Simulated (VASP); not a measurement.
Write the native input for VASP 6.6.1 that does the following.

- Task: single point
- Functional: PBEsol
- Dispersion: D4
- Potentials or basis: VASP PAW PBE potentials, release 64 (S, W_sv, Se)
- Cutoff: 400 eV
- k mesh: 12 × 12 × 1
- Occupations: gaussian, width 0.04 eV
- Spin: no spin polarisation
- Dipole correction: yes
- Further INCAR settings: ALGO = Normal; EDIFF = 1e-06; NBANDS = 20; NELMDL = -8

The structure of WSeS lies in POSCAR:

```
WSeS
1.0
    3.1874516748      0.0000000000      0.0000000000
   -1.5937258374      2.7604141237      0.0000000000
    0.0000000000      0.0000000000     24.6000000000
S W Se
1 1 1
Direct
    0.3333333333      0.6666666667      0.5582261857
    0.0000000000      0.0000000000      0.6207165937
    0.3333333333      0.6666666667      0.6902866344
```

These files were run (other wordings do the same):

INCAR

```
ALGO = Normal ; DIPOL = 0.5 0.5 0.623
EDIFF = 1E-6 ; ENCUT = 400
GGA = PS ; GGA_COMPAT = F
IDIPOL = 3 ; ISIF = 2
ISMEAR = 0 ; IVDW = 13
LASPH = T ; LCHARG = F
LDIPOL = T ; LREAL = F
LWAVE = F ; NBANDS = 20
NELM = 120 ; NELMDL = -8
PREC = Accurate ; SIGMA = 0.04
```

KPOINTS

```
k-points
0
Gamma
  12 12 1
```

Potentials or basis: VASP PAW PBE potentials, release 64 (S, W_sv, Se).

Command:

```bash
$ cat potpaw_PBE.64/S/POTCAR potpaw_PBE.64/W_sv/POTCAR potpaw_PBE.64/Se/POTCAR > POTCAR
$ mpirun -np 1 vasp_std > vasp.out
```

Results of the run:

The largest force is 0.063 eV/Å, the band gap on the k mesh is 1.80 eV (least direct gap 1.91 eV) and the dispersion energy per atom is -0.185 eV.

Caveat: the PAW data sets were made with another functional, which shifts forces and pressure a little; spin-orbit coupling is left out, which moves the levels of the heavy elements.

It took 2.4 min on 1 thread of Intel Xeon 8481C, with other jobs on the host, peak memory 0.32 GiB.
